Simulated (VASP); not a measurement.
A run of VASP 6.6.1 is set up as follows.

Contents of INCAR:

```
PREC = Accurate
ENCUT = 600
EDIFF = 1E-6
ISMEAR = 0
SIGMA = 0.1
LREAL = F
LASPH = T
NELM = 120
ALGO = Normal
ISIF = 2
LWAVE = F
LCHARG = F
GGA = PE
NBANDS = 17
GGA_COMPAT = F
```

Contents of KPOINTS:

```
Automatic mesh
0
Gamma
  4 4 4
```

File POSCAR:

```
Al2C3
1.0
    3.7750934600      0.0000000000      0.0000000000
    0.0000000000      3.7750934600      0.0000000000
    0.0000000000      0.0000000000      4.5173588900
Al C
2 3
Direct
    0.0000000000      0.5000000000      0.5000000000
    0.5000000000      0.0000000000      0.5000000000
    0.5000000000      0.5000000000      0.2998829600
    0.5000000000      0.5000000000      0.7001170400
    0.0000000000      0.0000000000      0.0000000000
```

Potentials or basis: VASP PAW PBE potentials, release 64 (Al, C).

The run is started by

```sh
$ cat potpaw_PBE.64/Al/POTCAR potpaw_PBE.64/C/POTCAR > POTCAR
$ mpirun -np 1 vasp_std > vasp.out
```

What does it give for the band gap on the k mesh?

Zero (bands 9 and 10 overlap by 1.42 eV).

What does it give for the largest force?

0.669 eV/Å.

What does it give for the pressure?

-8.8 GPa.

Stress tensor (GPa, compression positive):
```
 -5.13   0.00   0.00
  0.00  -5.13   0.00
  0.00   0.00 -16.23
```

Caveat: the k points lie up to 0.42 Å⁻¹ apart, too coarse for converged energies and pressures of a metal.

The PBE single point behind this (5 atoms in its input) took 12 s (wall time) on one MPI rank of Intel Xeon 8481C. The host was shared with other jobs, which can slow a run.
